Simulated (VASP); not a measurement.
Input of a VASP 6.6.1 run:

Contents of INCAR:

```
PREC = Accurate
ENCUT = 600
EDIFF = 1E-7
ISMEAR = 1
SIGMA = 0.1
LREAL = False
LASPH = True
NELM = 60
ALGO = Normal
ISIF = 3
LWAVE = False
LCHARG = False
GGA = PS
IBRION = 2
NSW = 80
EDIFFG = -0.05
PSTRESS = 200.0
```

KPOINTS

```
Automatic mesh
0
Gamma
  5 5 5
```

The input POSCAR:

```
Li5Mg
1.0
    5.2741260000      0.0000000000      0.0000000000
   -2.6370630000      4.5675270000      0.0000000000
    0.0000000000      0.0000000000      5.0531990000
Li Mg
5 1
Direct
    0.3322510000      0.0000000000      0.0000000000
    0.6666666667      0.3333333333      0.5000000000
    0.6677490000      0.6677490000      0.0000000000
    0.3333333333      0.6666666667      0.5000000000
    0.0000000000      0.3322510000      0.0000000000
    0.0000000000      0.0000000000      0.5000000000
```

Potentials or basis: VASP PAW PBE potentials, release 64 (Li_sv, Mg).

Launch:

```console
$ cat potpaw_PBE.64/Li_sv/POTCAR potpaw_PBE.64/Mg/POTCAR > POTCAR
$ mpirun -np 1 vasp_std > vasp.out
```

Question: What does it give for the space group after relaxing (to 0.1 Å)?

Answer: P-62m (No. 189).

Question: Estimate the relaxed cell.

Answer: a = 4.454 Å, b = 4.454 Å, c = 4.260 Å, α = 90.00°, β = 90.00°, γ = 120.00°.

Stress tensor (GPa, compression positive):
```
20.37  0.00  0.00
 0.00 20.37  0.00
 0.00  0.00 19.64
```

Caveat: the cutoff is under 1.25 times the usual one of these potentials, so pressure, stress and relaxed cells hold a basis-set (Pulay) error; the cell is relaxed towards a set pressure, so the run minimises the enthalpy, not the energy; the PAW data sets were made with another functional, which shifts forces and pressure a little.

The PBEsol cell relaxation behind this (6 atoms in its input) took 80 s of wall time on one MPI rank of Intel Xeon 8481C. The host was shared, so the time is rough.
